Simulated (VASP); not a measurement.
Runs of VASP 6.6.1 on AlAs. It takes space group F-43m (No. 216, cubic). Conventional cell: a = 5.678 Å, b = 5.678 Å, c = 5.678 Å, α = 90.00°, β = 90.00°, γ = 90.00°. Al (site symmetry -43m) has 4 As at 2.46 Å within 3.2 Å. As (site symmetry -43m) has 4 Al at 2.46 Å within 3.2 Å. 

```tsv
level	k mesh	cutoff (eV)	smearing	grid for exact exchange (PRECFOCK)	share of exact exchange	screening parameter	gap on the mesh (eV)	pressure (GPa)
PBEsol	6 × 6 × 6	500	gaussian 0.01 eV	-	-	-	1.33	0.2
PBE-based screened hybrid with 100 % exact exchange	4 × 4 × 4	400	gaussian 0.01 eV	Normal	1	0.5 1/Å	(b)	-3.2
r2SCAN	6 × 6 × 6	550	methfessel-paxton 0.001 eV	-	-	-	1.80	0.0
r2SCAN	6 × 6 × 6	550	methfessel-paxton 0.5 eV	-	-	-	1.80	0.0
HSE06	4 × 4 × 4	400	gaussian 0.05 eV	Normal	0.25	0.2079 1/Å	2.11	0.2
PBE	4 × 4 × 4	500	gaussian 0.01 eV	-	-	-	(a)	2.4
HSE06	4 × 4 × 4	400	gaussian 0.01 eV	Normal	0.25	0.2079 1/Å	2.11	0.2
r2SCAN	6 × 6 × 6	550	gaussian 0.01 eV	-	-	-	1.80	0.0
```

Alike in all rows: task single point; potentials or basis VASP PAW PBE potentials, release 64 (Al, As); no spin polarisation; cell as given.

Problem. Fill in the values left out.

Solution. (a) 1.43; (b) 2.73.

Caveats: some runs use coarse meshes; the PAW data sets were made with another functional, which shifts forces and pressure a little (at least some runs).

A k mesh can miss the band edges, and the runs leave out spin-orbit coupling on As.

Timing: 8 timed runs behind this (inputs of 2 atoms) took 5.5 to 88 s of wall time each (median 29 s), on one MPI rank of Intel Xeon Platinum 8259CL (Skylake/Cascade Lake). Of these: PBE single point, 5.5 s; PBEsol single point, 7.9 s; r2SCAN single point (3 runs), 28 to 29 s each; HSE06 single point (2 runs), 75 s each. Launch command: `mpirun -np 1 vasp_std > vasp.out`. This isn't a like-for-like benchmark. The hosts were shared, so the times are rough.
